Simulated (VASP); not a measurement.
Here is a VASP 6.6.1 calculation.

Contents of INCAR:

```
SYSTEM = Hf5S3
  PREC = Accurate
  ENCUT = 500
  EDIFF = 1E-6
  ISMEAR = 0
  SIGMA = 0.2
  LREAL = .False.
  LASPH = .True.
  NELM = 120
  ALGO = Normal
  ISIF = 2
  LWAVE = .False.
  LCHARG = .True.
  GGA = PE
  LELF = .True.
  LVHAR = .True.
  NBANDS = 44
  GGA_COMPAT = .False.
```

KPOINTS

```
regular mesh
0
Gamma
  3 3 3
  0 0 0
```

POSCAR

```
Hf5S3
1.0
   -3.2591086566      3.2591086566      3.3983094491
    3.2591086566     -3.2591086566      3.3983094491
    3.2591086566      3.2591086566     -3.3983094491
Hf S
5 3
Direct
    0.5000000000      0.5000000000      0.5000000000
    0.0000000000      0.0000000000      0.5000000000
    0.5000000000      0.0000000000      0.0000000000
    0.0000000000      0.5000000000      0.0000000000
    0.0000000000      0.0000000000      0.0000000000
    0.5000000000      0.0000000000      0.5000000000
    0.0000000000      0.5000000000      0.5000000000
    0.5000000000      0.5000000000      0.0000000000
```

Potentials or basis: VASP PAW PBE potentials, release 64 (Hf_pv, S).

Command:

```sh
$ cat potpaw_PBE.64/Hf_pv/POTCAR potpaw_PBE.64/S/POTCAR > POTCAR
$ mpirun -np 1 vasp_std > vasp.out
```

Q: Predict the pressure.

A: -0.6 GPa.

Q: Estimate the band gap on the k mesh.

A: Zero (bands 34 and 35 overlap by 0.48 eV).

Stress tensor (GPa, compression positive):
```
-0.53  0.00  0.00
 0.00 -0.53  0.00
 0.00  0.00 -0.80
```

Caveat: the k points lie up to 0.45 Å⁻¹ apart; spin-orbit coupling is left out, which moves the levels of the heavy elements.

Timing: the PBE single point behind this (8 atoms in its input) took 1.7 min on one MPI rank of Intel Xeon 8259CL. The host was shared with other jobs, which can slow a run.
